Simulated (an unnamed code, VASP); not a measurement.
Nb: VASP beside the unnamed code

The input INCAR:

```
SYSTEM = Nb
ALGO = Normal
EDIFF = 1E-6
ENCUT = 500
GGA = PS
GGA_COMPAT = .FALSE.
ISIF = 2
ISMEAR = 0
LASPH = .TRUE.
LCHARG = .FALSE.
LREAL = .FALSE.
LWAVE = .FALSE.
NBANDS = 12
NELM = 120
PREC = Accurate
SIGMA = 0.1
```

KPOINTS

```
k-points
0
G
  9 9 36
  0 0 0
```

Contents of POSCAR:

```
Nb
1.0
    4.6279353991      0.0000000000      0.0000000000
   -2.3139676996      4.0079096227      0.0000000000
    2.3139676996      1.3359698742      0.9446733575
Nb
1
Direct
    0.0000000000      0.0000000000      0.0000000000
```

Input for the unnamed code:

```yaml
crystal:
  lattice:
    - [4.6279353991, 0.0, 0.0]
    - [-2.3139676996, 4.0079096227, 0.0]
    - [2.3139676996, 1.3359698742, 0.9446733575]
  atoms:
    - { symbol: Nb, position: [0.0, 0.0, 0.0] }
basis:
  ecutwfc: 420
kpoints:
  mp_grid: { grid: [9, 9, 36] }
hamiltonian:
  xc: pbesol
scf:
  occupations: { method: gaussian, width: 0.1 }
output:
  forces: true
  stress: true
  eigenvalues: true
```

Alike in both runs: task single point; functional PBEsol; k mesh 9 × 9 × 36; occupations gaussian, width 0.1 eV; no spin polarisation.

```csv
,VASP,unnamed code
version,VASP 6.6.1,unnamed code
potentials or method,"VASP PAW PBE potentials, release 64 (Nb_sv)","scalar-relativistic, plane waves, PAW"
plane-wave cutoff (eV),500,420
valence electrons in the cell,13,13
```

|  | VASP | unnamed code | unnamed code less VASP |
| --- | --- | --- | --- |
| gap on the k mesh at the Fermi level (eV) | none | none | - |
| pressure (GPa) | -0.5 | -0.2 | +0.36 |

VASP's potentials were made for PBE, not for PBEsol. A gap of «none» marks a metal or a gap that the smearing closes. The functional is the same, so the differences come from potentials, cutoffs and numerics.

The k mesh is coarse, so the values compare programs but aren't converged.

How long it took:

|  | VASP | unnamed code |
| --- | --- | --- |
| wall time | not given | 1.5 s |
| run on | 1 core | 2 threads |
| processor | Intel Xeon Platinum 8488C (Sapphire Rapids) | Arm Neoverse N1 |
| launch command | `mpirun -np 1 vasp_std > vasp.out` | `dft run input.yaml --threads 2 --pin off --max-ram 5120MiB --backend cpu --events-out ev --progress --plain --runs-dir out` |

Each run was timed once on a host shared with other jobs, which can slow it. A run may also have computed things that aren't shown. The unnamed code was a development build.
